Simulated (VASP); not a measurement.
Write the native input for VASP 6.6.1 that does the following.

- Task: single point
- Functional: PBE
- Potentials or basis: VASP PAW PBE potentials, release 64 (Co, O)
- Cutoff: 520 eV
- k mesh: 10 × 10 × 5
- Occupations: fermi-dirac, width 0.05 eV
- Spin: no spin polarisation
- Dipole correction: no
- Further INCAR settings: ALGO = Normal; EDIFF = 1e-06; NBANDS = 23

The structure of CoO lies in POSCAR:

```
CoO
1.0
    3.1976457435      0.0000000000      0.0000000000
   -1.5988228718      2.7692424462      0.0000000000
    0.0000000000      0.0000000000      5.2287097100
Co O
2 2
Direct
    0.3333333333      0.6666666667      0.5033624100
    0.0000000000      0.0000000000      0.0034741400
    0.3333333333      0.6666666667      0.8715556000
    0.0000000000      0.0000000000      0.3716088500
```

One way to write it, as run:

INCAR

```
PREC = Accurate
ENCUT = 520
EDIFF = 1E-6
ISMEAR = -1
SIGMA = 0.05
LREAL = F
LASPH = T
NELM = 100
ALGO = Normal
ISIF = 2
LWAVE = F
LCHARG = T
GGA = PE
LELF = T
LVHAR = T
NBANDS = 23
```

KPOINTS

```
regular mesh
0
Gamma
  10 10 5
```

Potentials or basis: VASP PAW PBE potentials, release 64 (Co, O).

The run is started by

```bash
$ cat potpaw_PBE.64/Co/POTCAR potpaw_PBE.64/O/POTCAR > POTCAR
$ mpirun -np 1 vasp_std > vasp.out
```

Results of the run:

```yaml
Pressure: -14.7 GPa
Largest_force: 0.086 eV/Å
Band_gap_on_the_k_mesh: zero (bands 15 and 16 overlap by 1.02 eV)
```

Caveat: the stress differs along the axes, from -17 to -10 GPa; the run has no spin polarisation; semilocal functionals often make such compounds metallic where correlation or magnetic order opens a gap, which also shifts bond lengths.

Run time: 36 s on 1 thread of Intel(R) Xeon(R) Platinum 8488C (Sapphire Rapids), on a shared host, peak memory 0.19 GiB.
